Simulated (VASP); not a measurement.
# CsRe3 in VASP: notebook, part 2 of 2

VASP 6.6.1. The steps go on from the part before.

## Step 4: Relaxation of cell and atoms, PBE

INCAR

```
SYSTEM = CsRe3
ALGO = Fast
EDIFF = 1E-6
EDIFFG = -0.01
ENCUT = 600
GGA = PE
IBRION = 2
ISIF = 3
ISMEAR = 0
LASPH = .True.
LCHARG = .False.
LREAL = .False.
LWAVE = .False.
NELM = 100
NSW = 100
PREC = Accurate
SIGMA = 0.1
```

KPOINTS

```
k-points
0
Gamma
  12 12 12
  0 0 0
```

POSCAR

```
CsRe3
1.0
    0.0000000000      3.2846078296      3.2846078296
    3.2846078296      0.0000000000      3.2846078296
    3.2846078296      3.2846078296      0.0000000000
Cs Re
1 3
Direct
    0.0000000000      0.0000000000      0.0000000000
    0.5000000000      0.5000000000      0.5000000000
    0.2500000000      0.2500000000      0.2500000000
    0.7500000000      0.7500000000      0.7500000000
```

Potentials or basis: VASP PAW PBE potentials, release 64 (Cs_sv, Re).

On the command line:

```console
$ cat potpaw_PBE.64/Cs_sv/POTCAR potpaw_PBE.64/Re/POTCAR > POTCAR
$ mpirun -np 1 vasp_std > vasp.out
```

OUTCAR:

```text
SYSTEM = CsRe3
   EDIFF = 1E-6
   EDIFFG = -0.01
   ENCUT = 600
   GGA = PE
   IBRION = 2
   ISIF = 3
   ISMEAR = 0
   LASPH = .True.
   LREAL = .False.
   NELM = 100
   NSW = 100
   PREC = Accurate

 ion  position               nearest neighbor table
   1  0.000  0.000  0.000-   4 2.84   4 2.84   4 2.84   3 2.84   3 2.84   3 2.84   4 2.84   3 2.84
                             2 3.28   2 3.28   2 3.28   2 3.28   2 3.28   2 3.28
   2  0.500  0.500  0.500-   3 2.84   3 2.84   3 2.84   4 2.84   4 2.84   4 2.84   4 2.84   3 2.84
                             1 3.28   1 3.28   1 3.28   1 3.28   1 3.28   1 3.28
   3  0.250  0.250  0.250-   1 2.84   1 2.84   1 2.84   2 2.84   2 2.84   2 2.84   2 2.84   1 2.84
                             4 3.28   4 3.28   4 3.28   4 3.28   4 3.28   4 3.28
   4  0.750  0.750  0.750-   2 2.84   2 2.84   2 2.84   1 2.84   1 2.84   1 2.84   2 2.84   1 2.84
                             3 3.28   3 3.28   3 3.28   3 3.28   3 3.28   3 3.28

  LATTYP: Found a face centered cubic cell.
 ALAT       =     6.5692156592

  Lattice vectors:

 A1 = (   0.0000000000,   3.2846078296,   3.2846078296)
 A2 = (   3.2846078296,   0.0000000000,   3.2846078296)
 A3 = (   3.2846078296,   3.2846078296,   0.0000000000)

Analysis of symmetry for initial positions (statically):
=====================================================================
 Subroutine PRICEL returns:
 Original cell was already a primitive cell.

 Routine SETGRP: Setting up the symmetry group for a
 face centered cubic supercell.

 Subroutine GETGRP returns: Found 48 space group operations
 (whereof 48 operations were pure point group operations)
 out of a pool of 48 trial point group operations.

The static configuration has the point symmetry O_h .

Analysis of symmetry for dynamics (positions and initial velocities):
=====================================================================
 Subroutine PRICEL returns:
 Original cell was already a primitive cell.

 Routine SETGRP: Setting up the symmetry group for a
 face centered cubic supercell.

 Subroutine GETGRP returns: Found 48 space group operations
[... 139 lines left out ...]
 non-spin polarized calculation
 RMM-DIIS sequential band-by-band and
 Gauss-broadening in eV      SIGMA  =   0.10
  energy-cutoff  :      600.00
  volume of cell :       70.87
 maximum number of plane-waves:      2421
 NGX is ok and might be reduce to    40

--------------------------------------- Ionic step        1  -------------------------------------------

 number of electron      30.0000001 magnetization

 Free energy of the ion-electron system (eV)
  ---------------------------------------------------
  ext. energy  EPLUGINS =         0.00000000
  ---------------------------------------------------
  free energy    TOTEN  =       -29.50221648 eV

  energy without entropy =      -29.48953892  energy(sigma->0) =      -29.49587770

------------------------ aborting loop because EDIFF is reached ----------------------------------------

  FORCE on cell =-STRESS in cart. coord.  units (eV):
  Direction    XX          YY          ZZ          XY          YZ          ZX
  --------------------------------------------------------------------------------------
  -------------------------------------------------------------------------------------
  Total        1.0953433      1.0953433      1.0953433      0.0000000      0.0000000      0.0000000
  in kB       24.7616905     24.7616905     24.7616905      0.0000000      0.0000000      0.0000000
  external PRESSURE =      24.7616905 kB  Pullay stress =       0.0000000 kB
[... 63 lines left out ...]
--------------------------------------- Ionic step        3  -------------------------------------------

 number of electron      30.0000000 magnetization

 Free energy of the ion-electron system (eV)
  ---------------------------------------------------
  ext. energy  EPLUGINS =         0.00000000
  ---------------------------------------------------
  free energy    TOTEN  =       -29.50925593 eV

  energy without entropy =      -29.49570077  energy(sigma->0) =      -29.50247835

 E-fermi :   7.0365     XC(G=0): -12.7363

 val. band max:        7.0359530597   @ k =  -0.3333   0.3333   0.0000
 cond. band min:       7.0378376941   @ k =   0.3333   0.1667   0.0000
 fundamental gap:      0.0018846344
 Fermi energy:         7.0364734900

 k-point     1 :       0.0000    0.0000    0.0000
  band No.  band energies     occupation
      1     -15.3355      2.00000
      2      -3.0134      2.00000
      3      -3.0134      2.00000
      4      -3.0134      2.00000
      5       0.6028      2.00000
      6       2.1267      2.00000
[... 505 lines left out ...]
      6       3.0616      2.00000
[... 11 lines left out ...]
     18       8.0546      0.00000
     19       8.6764      0.00000

 [... further k-points ...]

------------------------ aborting loop because EDIFF is reached ----------------------------------------

  FORCE on cell =-STRESS in cart. coord.  units (eV):
  Direction    XX          YY          ZZ          XY          YZ          ZX
  --------------------------------------------------------------------------------------
  -------------------------------------------------------------------------------------
  Total       -0.0015753     -0.0015753     -0.0015753      0.0000000      0.0000000     -0.0000000
  in kB       -0.0351568     -0.0351568     -0.0351568      0.0000000      0.0000000     -0.0000000
  external PRESSURE =      -0.0351568 kB  Pullay stress =       0.0000000 kB
[... 19 lines left out ...]
  FREE ENERGIE OF THE ION-ELECTRON SYSTEM (eV)
  ---------------------------------------------------
  free  energy   TOTEN  =       -29.5092559267 eV

  energy  without entropy=      -29.4957007666  energy(sigma->0) =      -29.50247835

 reached required accuracy - stopping structural energy minimisation
```

CONTCAR:

```text
CsRe3
   1.00000000000000
     0.0000000000000000    3.2987387169961311    3.2987387169961311
     3.2987387169961311   -0.0000000000000000    3.2987387169961311
     3.2987387169961311    3.2987387169961311   -0.0000000000000000
  Cs              Re
     1     3
Direct
     0.0000000000000000    0.0000000000000000    0.0000000000000000
     0.5000000000000000    0.5000000000000000    0.5000000000000000
     0.2500000000000000    0.2500000000000000    0.2500000000000000
     0.7500000000000000    0.7500000000000000    0.7500000000000000

  0.00000000E+00  0.00000000E+00  0.00000000E+00
  0.00000000E+00  0.00000000E+00  0.00000000E+00
  0.00000000E+00  0.00000000E+00  0.00000000E+00
  0.00000000E+00  0.00000000E+00  0.00000000E+00
```

It took 25 min on 1 thread of Intel Xeon 8259CL, shared host; peak memory 0.34 GiB.

What came out:

```
Free energy                           : -29.5093 eV
Relaxed volume                        : 17.95 Å³/atom
Relaxed cell                          : a = 4.665 Å, b = 4.665 Å, c = 4.665 Å, α = 60.00°, β = 60.00°, γ = 60.00°
Space group after relaxing (to 0.1 Å) : Fm-3m (No. 225)
Energy gained by relaxing             : 1.8 meV/atom
Ionic steps                           : 3
Pressure after relaxing               : 0.0 GPa
Band gap on the k mesh                : zero (bands 15 and 16 overlap by 1.46 eV)
```

The path:
```
step  energy change (eV)  largest force (eV/Å)  pressure (GPa)  volume (Å³)
   1              0.0000                0.0000            2.48        70.87
   2              0.0220                0.0000           -4.67        73.72
   3             -0.0070                0.0000            0.00        71.79
```

Final structure:
```
Cs Re
1.0
     0.00000    3.29874    3.29874
     3.29874    0.00000    3.29874
     3.29874    3.29874    0.00000
Cs Re
1 3
Direct
  0.00000 0.00000 0.00000
  0.50000 0.50000 0.50000
  0.25000 0.25000 0.25000
  0.75000 0.75000 0.75000
```

Caveat: spin-orbit coupling is left out, which moves the levels of the heavy elements.

## Step 5: Summary

```tsv
task	cell	k mesh	cutoff (eV)	gap on the mesh (eV)	pressure (GPa)
single point	a = 4.646 Å, angles 120.0, 120.0, 90.0°, 4 atoms, atomic positions A	6 × 6 × 6	520	none	2.5
single point	a = 4.645 Å, angles 60.0°, 4 atoms, atomic positions B	12 × 12 × 12	520	none	2.4
relaxation of cell and atoms	relaxed from a = 4.645 Å, angles 60.0°, 4 atoms, atomic positions B	12 × 12 × 12	600	none	0.0
```

Alike in all rows: level PBE; potentials or basis VASP PAW PBE potentials, release 64 (Cs_sv, Re); no spin polarisation; smearing gaussian 0.1 eV.

Caveats: spin-orbit coupling is left out, which moves the levels of the heavy elements.

Absolute energies hang on the potentials; compare differences alone.

The gap in the log of VASP goes by the Fermi energy; the results here count the filled bands.